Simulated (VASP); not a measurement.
Crystal: SiO2.

```
CELL_PARAMETERS angstrom
4.98200 0.00000 0.00000
0.00000 4.98200 0.00000
0.00000 0.00000 6.96300
ATOMIC_POSITIONS crystal
Si 0.79897 0.20103 0.75000
Si 0.70103 0.70103 0.50000
Si 0.20103 0.79897 0.25000
Si 0.29897 0.29897 0.00000
O 0.10347 0.23989 0.82187
O 0.26011 0.60347 0.07187
O 0.89653 0.76011 0.32187
O 0.73989 0.39653 0.57187
O 0.60347 0.26011 0.92813
O 0.76011 0.89653 0.67813
O 0.39653 0.73989 0.42813
O 0.23989 0.10347 0.17813
```

* Program: VASP 6.6.1
* Task: relaxation of cell and atoms
* Functional: BLYP
* Potentials or basis: VASP PAW PBE potentials, release 64 (Si, O)
* Cutoff: 600 eV
* k mesh: 5 × 5 × 3
* Occupations: fermi-dirac, width 0.05 eV
* Spin: no spin polarisation

At the start: pressure 8.1 GPa; volume 14.40 Å³/atom.

Where does the relaxation end?

Over 28 steps the energy falls by 20.8 meV/atom and the volume is 15.99 Å³/atom (+11.0 %); space group P4_12_12 (No. 92, to 0.1 Å) before and after.

The path:
```
step  energy change (eV)  largest force (eV/Å)  pressure (GPa)  volume (Å³)
   1              0.0000                0.4447            8.07       172.82
   2              0.1709                0.8022           -8.63       191.62
   3             -0.1988                0.1785            0.12       180.44
   4             -0.1989                0.1697            0.27       180.28
   5             -0.1927                0.3687           -0.21       181.12
   6             -0.2019                0.0918            0.08       180.59
   7             -0.2046                0.0785            0.06       180.89
   8             -0.2076                0.0568            0.03       181.44
   9             -0.2060                0.1942           -0.06       182.55
  10             -0.2082                0.0981            0.00       181.81
  11             -0.2114                0.0936            0.09       182.13
  12             -0.2194                0.0797            0.33       183.09
  13             -0.2297                0.0685            0.73       185.03
  14             -0.2321                0.1541            1.27       188.95
  15             -0.2337                0.1238            1.13       187.51
  16             -0.2350                0.1184            1.01       187.81
  17             -0.2381                0.1064            0.67       188.71
  18             -0.2409                0.1061           -0.01       190.52
  19             -0.2418                0.1009           -0.04       190.63
  20             -0.2438                0.1038           -0.13       190.95
  21             -0.2449                0.1691           -0.30       191.61
  22             -0.2455                0.1568           -0.29       191.67
  23             -0.2470                0.1206           -0.28       191.85
  24             -0.2485                0.0793           -0.26       192.21
  25             -0.2485                0.0731           -0.26       192.28
  26             -0.2489                0.0487           -0.18       192.16
  27             -0.2491                0.0166           -0.04       191.93
  28             -0.2491                0.0099           -0.02       191.89
```

Final structure:
```cif
data_structure
_symmetry_space_group_name_H-M 'P 1'
_symmetry_Int_Tables_number 1
_cell_length_a 5.1546
_cell_length_b 5.1546
_cell_length_c 7.2220
_cell_angle_alpha 90.000
_cell_angle_beta 90.000
_cell_angle_gamma 90.000
_cell_volume 191.89
loop_
_atom_site_label
_atom_site_type_symbol
_atom_site_fract_x
_atom_site_fract_y
_atom_site_fract_z
_atom_site_occupancy
Si1 Si 0.78757 0.21243 0.75000 1
Si2 Si 0.71243 0.71243 0.50000 1
Si3 Si 0.21243 0.78757 0.25000 1
Si4 Si 0.28757 0.28757 0.00000 1
O1 O 0.07947 0.24361 0.83326 1
O2 O 0.25639 0.57947 0.08326 1
O3 O 0.92053 0.75639 0.33326 1
O4 O 0.74361 0.42053 0.58326 1
O5 O 0.57947 0.25639 0.91674 1
O6 O 0.75639 0.92053 0.66674 1
O7 O 0.42053 0.74361 0.41674 1
O8 O 0.24361 0.07947 0.16674 1
```

Caveat: the PAW data sets were made with another functional, which shifts forces and pressure a little.

Cost: the BLYP cell relaxation behind this (12 atoms in its input) took 61 min of wall time on one MPI rank of virtual AMD Turin. Command: `mpirun -np 1 vasp_std > vasp.out`. The host was shared with other jobs, which can slow a run.
